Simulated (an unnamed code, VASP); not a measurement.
**Sb: VASP beside the unnamed code**

```xyz
1
Lattice="2.3461 0.0000 0.0000 0.0000 2.3461 0.0000 0.0000 0.0000 2.3461" Properties=species:S:1:pos:R:3 pbc="T T T"
Sb    0.0000    0.0000    0.0000
```

Change from the starting cell: volume scaled by 0.45, PAW files.

Alike in both runs: task single point; functional PBEsol; k mesh 14 × 14 × 14; occupations fermi-dirac, width 0.05 eV; no spin polarisation.

|  | VASP | unnamed code |
| --- | --- | --- |
| version | VASP 6.6.1 | unnamed code |
| potentials or method | VASP PAW PBE potentials, release 64 (Sb) | PAW with the unnamed code's default frozen-core files, scalar-relativistic |
| plane-wave cutoff (eV) | 500 | 420 |
| valence electrons in the cell | 5 | 15 |

VASP gave:

| Item | Value |
| --- | --- |
| pressure (GPa) | 319.8 |

Problem. What did the unnamed code give for the same quantities?

Solution. Pressure (GPa): 310.2.

VASP's potentials were made for PBE, not for PBEsol. Both programs put the cell under a high pressure, so it lies far from rest at this level. With one functional, cell and mesh, what is left measures potentials, basis and numerics. VASP's potentials hold 5 valence electrons a cell and the unnamed code's 15, so a difference there can come from the potentials and not from the codes.

Spin-orbit coupling is off throughout. Noted on VASP's run: the cell as given lies far from equilibrium.

Cost of the runs:

|  | VASP | unnamed code |
| --- | --- | --- |
| wall time | not given | 2.4 s |
| run on | 1 core | 1 thread |
| processor | Intel Xeon 8259CL | Arm Neoverse V1 |
| launch command | `mpirun -np 1 vasp_std > vasp.out` | `dft run input.yaml --threads 1 --pin off --max-ram 2048MiB --backend cpu --events-out ev --progress --plain --runs-dir out` |

Each time is that of a single run on a shared host, so it is rough. A time includes anything else that the run computed. The unnamed code was a development build.
